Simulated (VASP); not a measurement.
# AlNi (Pm-3m) in VASP: notebook

The runs below take AlNi through single point, with PBEsol.

Program: VASP 6.6.1. These are calculated values, not measurements. Logs are shortened: lines on timing, memory, paths and dates and some standing lists are left out, and cuts for length are marked.

### Step 1. The cell of the first run

The structure is cubic, space group Pm-3m (No. 221). Conventional cell: a = 2.910 Å, b = 2.910 Å, c = 2.910 Å, α = 90.00°, β = 90.00°, γ = 90.00°. Within 3.3 Å of Al (site symmetry m-3m) lie 8 Ni at 2.52 Å and 6 Al at 2.91 Å. Within 3.3 Å of Ni (site symmetry m-3m) lie 8 Al at 2.52 Å and 6 Ni at 2.91 Å.

### Step 2. Single point, PBEsol, collinear spin, ferromagnetic start

Contents of INCAR:

```
  PREC = Accurate
  ENCUT = 600
  EDIFF = 1E-6
  ISMEAR = 1
  SIGMA = 0.1
  LREAL = F
  LASPH = T
  NELM = 200
  ALGO = Normal
  ISIF = 2
  LWAVE = F
  LCHARG = F
  ISPIN = 2
  MAGMOM = 0 2
  LORBIT = 11
  LMAXMIX = 4
  GGA = PS
  NBANDS = 18
  GGA_COMPAT = F
```

Contents of KPOINTS:

```
regular mesh
0
Gamma
  8 8 8
```

Contents of POSCAR:

```
AlNi
1.0
    2.9095266077      0.0000000000      0.0000000000
    0.0000000000      2.9095266077      0.0000000000
    0.0000000000      0.0000000000      2.9095266077
Al Ni
1 1
Direct
    0.0000000000      0.0000000000      0.0000000000
    0.5000000000      0.5000000000      0.5000000000
```

Potentials or basis: VASP PAW PBE potentials, release 64 (Al, Ni).

Run with:

```console
cat potpaw_PBE.64/Al/POTCAR potpaw_PBE.64/Ni/POTCAR > POTCAR
mpirun -np 1 vasp_std > vasp.out
```

OUTCAR:

```text
PREC = Accurate
   ENCUT = 600
   EDIFF = 1E-6
   ISMEAR = 1
   LREAL = F
   LASPH = T
   NELM = 200
   ISIF = 2
   ISPIN = 2
   LORBIT = 11
   GGA = PS

 ion  position               nearest neighbor table
   1  0.000  0.000  0.000-   2 2.52   2 2.52   2 2.52   2 2.52   2 2.52   2 2.52   2 2.52   2 2.52

   2  0.500  0.500  0.500-   1 2.52   1 2.52   1 2.52   1 2.52   1 2.52   1 2.52   1 2.52   1 2.52

  LATTYP: Found a simple cubic cell.
 ALAT       =     2.9095266077

  Lattice vectors:

 A1 = (   2.9095266077,   0.0000000000,   0.0000000000)
 A2 = (   0.0000000000,   2.9095266077,   0.0000000000)
 A3 = (   0.0000000000,   0.0000000000,   2.9095266077)

Analysis of symmetry for initial positions (statically):
=====================================================================
 Subroutine PRICEL returns:
 Original cell was already a primitive cell.

 Routine SETGRP: Setting up the symmetry group for a
 simple cubic supercell.

 Subroutine GETGRP returns: Found 48 space group operations
 (whereof 48 operations were pure point group operations)
 out of a pool of 48 trial point group operations.

The static configuration has the point symmetry O_h .

Analysis of symmetry for dynamics (positions and initial velocities):
=====================================================================
 Subroutine PRICEL returns:
 Original cell was already a primitive cell.

 Routine SETGRP: Setting up the symmetry group for a
 simple cubic supercell.

 Subroutine GETGRP returns: Found 48 space group operations
 (whereof 48 operations were pure point group operations)
 out of a pool of 48 trial point group operations.

The dynamic configuration has the point symmetry O_h .

Analysis of structural, dynamic, and magnetic symmetry:
=====================================================================
 Subroutine PRICEL returns:
 Original cell was already a primitive cell.

 Routine SETGRP: Setting up the symmetry group for a
 simple cubic supercell.

 Subroutine GETGRP returns: Found 48 space group operations
 (whereof 48 operations were pure point group operations)
 out of a pool of 48 trial point group operations.

The overall configuration has the point symmetry O_h .

 Subroutine INISYM returns: Found 48 space group operations
 (whereof 48 operations are pure point group operations),
 and found     1 'primitive' translations

----------------------------------------------------------------------------------------

                                     Primitive cell

  volume of cell :      24.6301

  direct lattice vectors                    reciprocal lattice vectors
     2.909526608  0.000000000  0.000000000     0.343698524  0.000000000  0.000000000
     0.000000000  2.909526608  0.000000000     0.000000000  0.343698524  0.000000000
     0.000000000  0.000000000  2.909526608     0.000000000  0.000000000  0.343698524

  length of vectors
     2.909526608  2.909526608  2.909526608     0.343698524  0.343698524  0.343698524

  position of ions in fractional coordinates (direct lattice)
     0.000000000  0.000000000  0.000000000
     0.500000000  0.500000000  0.500000000

  ion indices of the primitive-cell ions
   primitive index   ion index
                 1           1
                 2           2

----------------------------------------------------------------------------------------

 KPOINTS: regular mesh

Automatic generation of k-mesh.
 Grid dimensions read from file:
 generate k-points for:    8    8    8

 Generating k-lattice:

  Cartesian coordinates                     Fractional coordinates (reciprocal lattice)
     0.042962315  0.000000000  0.000000000     0.125000000  0.000000000  0.000000000
     0.000000000  0.042962315  0.000000000     0.000000000  0.125000000  0.000000000
     0.000000000  0.000000000  0.042962315     0.000000000  0.000000000  0.125000000

  Length of vectors
     0.042962315  0.042962315  0.042962315

  Shift w.r.t. Gamma in fractional coordinates (k-lattice)
     0.000000000  0.000000000  0.000000000

 Subroutine IBZKPT returns following result:
 ===========================================

 Found     35 irreducible k-points:

 Following reciprocal coordinates:
            Coordinates               Weight
  0.000000  0.000000  0.000000      1.000000
  0.125000  0.000000  0.000000      6.000000
  0.250000  0.000000  0.000000      6.000000
  0.375000  0.000000  0.000000      6.000000
  0.500000  0.000000  0.000000      3.000000
  0.125000  0.125000  0.000000     12.000000
[... 16 lines left out ...]
  0.375000  0.375000  0.125000     24.000000
  0.500000  0.375000  0.125000     24.000000
 [... further k-points ...]
   k-points           NKPTS =     35   k-points in BZ     NKDIM =     35   number of bands    NBANDS=     18
   number of dos      NEDOS =    301   number of ions     NIONS =      2
   total plane-waves  NPLWV =  13824
   dimension x,y,z NGX =    24 NGY =   24 NGZ =   24
   dimension x,y,z NGXF=    48 NGYF=   48 NGZF=   48
   ions per type =               1   1
   NGX,Y,Z   is equivalent  to a cutoff of  13.71, 13.71, 13.71 a.u.
   NGXF,Y,Z  is equivalent  to a cutoff of  27.43, 27.43, 27.43 a.u.
 SYSTEM =  unknown system
   PREC   = accura    normal or accurate (medium, high low for compatibility)
   ISTART =      0    job   : 0-new  1-cont  2-samecut
   ICHARG =      2    charge: 1-file 2-atom 10-const
   ISPIN  =      2    spin polarized calculation?
   LNONCOLLINEAR =      F non collinear calculations
   LSORBIT =      F    spin-orbit coupling
   LASPH  =      T    aspherical Exc in radial PAW
   ENCUT  =  600.0 eV  44.10 Ry    6.64 a.u.   5.81  5.81  5.81*2*pi/ulx,y,z
   NELM   =    200;   NELMIN=  2; NELMDL= -5     # of ELM steps
   EDIFF  = 0.1E-05   stopping-criterion for ELM
   LREAL  =      F    real-space projection
   EDIFFG = 0.1E-04   stopping-criterion for IOM
   NSW    =      0    number of steps for IOM
   IBRION =     -1    ionic relax: 0-MD 1-quasi-New 2-CG
   NFREE  =      0    steps in history (QN), initial steepest desc. (CG)
   ISIF   =      2    stress and relaxation
   ISYM   =      2    0-nonsym 1-usesym 2-fastsym
   POTIM  = 0.5000    time-step for ionic-motion
   TEBEG  =    0.0;   TEEND  =   0.0 temperature during run
   PSTRESS=    0.0 pullay stress
   NELECT =      13.0000    total number of electrons
   NUPDOWN=      -1.0000    fix difference up-down
   EMIN   =  10.00;   EMAX   =-10.00  energy-range for DOS
   EFERMI =   0.00;   METHOD = LEGACY
   ISMEAR =     1;   SIGMA  =   0.10  broadening in eV -4-tet -1-fermi 0-gaus
   EFERMI_NEDOS =   21; number of points for ismear=-14 and -15
   IALGO  =     38    algorithm
   IMIX   =      4    mixing-type and parameters
     AMIX     =   0.40;   BMIX     =  1.00
     AMIX_MAG =   1.60;   BMIX_MAG =  1.00
  volume/ion in A,a.u.               =      12.32        83.11
  Fermi-wavevector in a.u.,A,eV,Ry     =   1.323022  2.500148 23.815451  1.750386
  Thomas-Fermi vector in A             =   2.452660
   LORBIT       =     11    0 simple, 1 ext, 2 COOP (PROOUT), +10 PAW based schemes
   GGA     = PS    functional components
   LHFCALC =     F    Hartree Fock is set to
   AEXX    =    0.0000 exact exchange contribution
   IVDW    =     0    specifies the selected vdW correction
   LEPSILON=     F    determine dielectric tensor
   LRPA    =     F    only Hartree local field effects (RPA)
 spin polarized calculation
 Methfessel and Paxton  Order N= 1 SIGMA  =   0.10
  energy-cutoff  :      600.00
  volume of cell :       24.63
 maximum number of plane-waves:       840
 NGX is ok and might be reduce to    24

 number of electron      13.0000008 magnetization       0.0030298

 number of electron      13.0000008 magnetization      -0.0002940

 Free energy of the ion-electron system (eV)
  ---------------------------------------------------
  ext. energy  EPLUGINS =         0.00000000
  ---------------------------------------------------
  free energy    TOTEN  =       -11.55253409 eV

  energy without entropy =      -11.55247213  energy(sigma->0) =      -11.55251344

 E-fermi :   9.4410     XC(G=0): -12.0233

 val. band max:        9.3453901733   @ k =   0.3750   0.3750   0.1250
 cond. band min:       9.4784753225   @ k =   0.3750   0.2500   0.1250
 fundamental gap:      0.1330851492
 Fermi energy:         9.4410089611

 spin component 1

 k-point     1 :       0.0000    0.0000    0.0000
  band No.  band energies     occupation
      1      -1.4032      1.00000
      2       6.4139      1.00000
      3       6.4139      1.00000
      4       8.0276      1.00000
      5       8.0276      1.00000
      6       8.0276      1.00000
[... 10 lines left out ...]
     17      32.5687      0.00000
     18      32.5687      0.00000
[... 463 lines left out ...]
 k-point    24 :       0.5000    0.3750    0.1250
  band No.  band energies     occupation
      1       4.1710      1.00000
      2       5.3576      1.00000
      3       6.5094      1.00000
      4       7.0202      1.00000
      5       7.7601      1.00000
      6       8.0025      1.00000
[... 10 lines left out ...]
     17      33.0651      0.00000
     18      35.6216      0.00000

 [... further k-points ...]

 spin component 2

 k-point     1 :       0.0000    0.0000    0.0000
  band No.  band energies     occupation
      1      -1.4032      1.00000
      2       6.4146      1.00000
      3       6.4146      1.00000
      4       8.0275      1.00000
      5       8.0275      1.00000
      6       8.0275      1.00000
[... 10 lines left out ...]
     17      32.5687      0.00000
     18      32.5687      0.00000
[... 463 lines left out ...]
 k-point    24 :       0.5000    0.3750    0.1250
  band No.  band energies     occupation
      1       4.1709      1.00000
      2       5.3577      1.00000
      3       6.5094      1.00000
      4       7.0206      1.00000
      5       7.7603      1.00000
      6       8.0025      1.00000
[... 10 lines left out ...]
     17      33.0648      0.00000
     18      35.6218      0.00000

 [... further k-points ...]

------------------------ aborting loop because EDIFF is reached ----------------------------------------

  FORCE on cell =-STRESS in cart. coord.  units (eV):
  Direction    XX          YY          ZZ          XY          YZ          ZX
  --------------------------------------------------------------------------------------
  -------------------------------------------------------------------------------------
  Total       -1.0989062     -1.0989062     -1.0989062      0.0000000     -0.0000000      0.0000000
  in kB      -71.4832358    -71.4832358    -71.4832358      0.0000000     -0.0000000      0.0000000
  external PRESSURE =     -71.4832358 kB  Pullay stress =       0.0000000 kB

 VOLUME and BASIS-vectors are now :
 -----------------------------------------------------------------------------
  energy-cutoff  :      600.00
  volume of cell :       24.63
      direct lattice vectors                 reciprocal lattice vectors
     2.909526608  0.000000000  0.000000000     0.343698524  0.000000000  0.000000000
     0.000000000  2.909526608  0.000000000     0.000000000  0.343698524  0.000000000
     0.000000000  0.000000000  2.909526608     0.000000000  0.000000000  0.343698524

 POSITION                                       TOTAL-FORCE (eV/Angst)
 -----------------------------------------------------------------------------------
      0.00000      0.00000      0.00000         0.000000      0.000000      0.000000
      1.45476      1.45476      1.45476         0.000000      0.000000      0.000000
 -----------------------------------------------------------------------------------
    total drift:                                0.000000      0.000000     -0.000000

  FREE ENERGIE OF THE ION-ELECTRON SYSTEM (eV)
  ---------------------------------------------------
  free  energy   TOTEN  =       -11.5525340914 eV

  energy  without entropy=      -11.5524721310  energy(sigma->0) =      -11.55251344

 total charge

# of ion       s       p       d       tot
------------------------------------------
    1        0.380   0.402   0.000   0.782
    2        0.466   0.494   8.466   9.426
--------------------------------------------------
tot          0.846   0.896   8.466  10.208

 magnetization (x)

# of ion       s       p       d       tot
------------------------------------------
    1       -0.000   0.000   0.000  -0.000
    2        0.000   0.000   0.000   0.000
--------------------------------------------------
tot          0.000   0.000   0.000   0.000
```

Run time: 34 s. Hardware: 1 thread of Intel Xeon (Emerald Rapids), shared host; peak memory 0.16 GiB.

Results:

```
Free energy                                           : -11.5525 eV
Pressure                                              : -7.1 GPa
Net moment                                            : 0.00 μB per cell
Valence electrons inside the program's atomic spheres : Al 0.78; Ni 9.43
```

Caveat: the cell stands under tension; the moments typed at the start vanished in this run; the PAW data sets were made with another functional, which shifts forces and pressure a little.

### Step 3. Single point, PBEsol, collinear spin, ferromagnetic start

This run uses another cell than the first one, of 11.24 Å³/atom.

Contents of INCAR:

```
PREC = Accurate
ENCUT = 600
EDIFF = 1E-6
ISMEAR = 1
SIGMA = 0.1
LREAL = False
LASPH = True
NELM = 200
ALGO = Normal
ISIF = 2
LWAVE = False
LCHARG = False
ISPIN = 2
MAGMOM = 0 2
LORBIT = 11
LMAXMIX = 4
GGA = PS
NBANDS = 18
GGA_COMPAT = False
```

Contents of KPOINTS:

```
Automatic mesh
0
Gamma
  8 8 8
```

Contents of POSCAR:

```
AlNi
1.0
    2.8221875792      0.0000000000      0.0000000000
    0.0000000000      2.8221875792      0.0000000000
    0.0000000000      0.0000000000      2.8221875792
Al Ni
1 1
Direct
    0.0000000000      0.0000000000      0.0000000000
    0.5000000000      0.5000000000      0.5000000000
```

Potentials or basis: VASP PAW PBE potentials, release 64 (Al, Ni).

Run with:

```console
cat potpaw_PBE.64/Al/POTCAR potpaw_PBE.64/Ni/POTCAR > POTCAR
mpirun -np 1 vasp_std > vasp.out
```

Run time: 22 s. Hardware: 1 thread of Intel Xeon (Emerald Rapids), shared host; peak memory 0.16 GiB.

The run converged. Its results:

```
Free energy                                           : -11.5550 eV
Pressure                                              : 8.7 GPa
Net moment                                            : 0.00 μB per cell
Valence electrons inside the program's atomic spheres : Al 0.83; Ni 9.59
```

Levels at points of the mesh, in eV from the Fermi level:
Spin up:
```csv
k point,band 3,band 4,band 5,band 6,band 7,band 8,band 9,band 10,band 11,band 12
"(0.00, 0.00, 0.00)",-3.49,-1.62,-1.62,-1.62,5.83,5.83,5.83,8.41,8.41,14.93
"(0.50, 0.00, 0.00)",-2.97,-2.38,-2.38,-1.52,-0.62,8.43,10.36,10.36,11.59,11.59
"(0.50, 0.50, 0.00)",-2.99,-2.99,-2.21,-2.21,-1.04,1.63,2.86,13.05,15.69,15.69
"(0.50, 0.50, 0.50)",-4.36,-1.01,-1.01,1.99,1.99,1.99,4.35,4.81,4.81,4.81
```
Spin down:
```csv
k point,band 4,band 5,band 6,band 7,band 8,band 9,band 10,band 11
"(0.00, 0.00, 0.00)",-1.62,-1.62,-1.62,5.83,5.83,5.83,8.41,8.41
"(0.50, 0.00, 0.00)",-2.38,-2.38,-1.52,-0.62,8.43,10.36,10.36,11.59
"(0.50, 0.50, 0.00)",-2.99,-2.21,-2.21,-1.04,1.63,2.86,13.05,15.69
"(0.50, 0.50, 0.50)",-1.00,-1.00,1.99,1.99,1.99,4.35,4.81,4.81
```

Caveat: the cell stands under pressure; the moments typed at the start vanished in this run; the PAW data sets were made with another functional, which shifts forces and pressure a little.
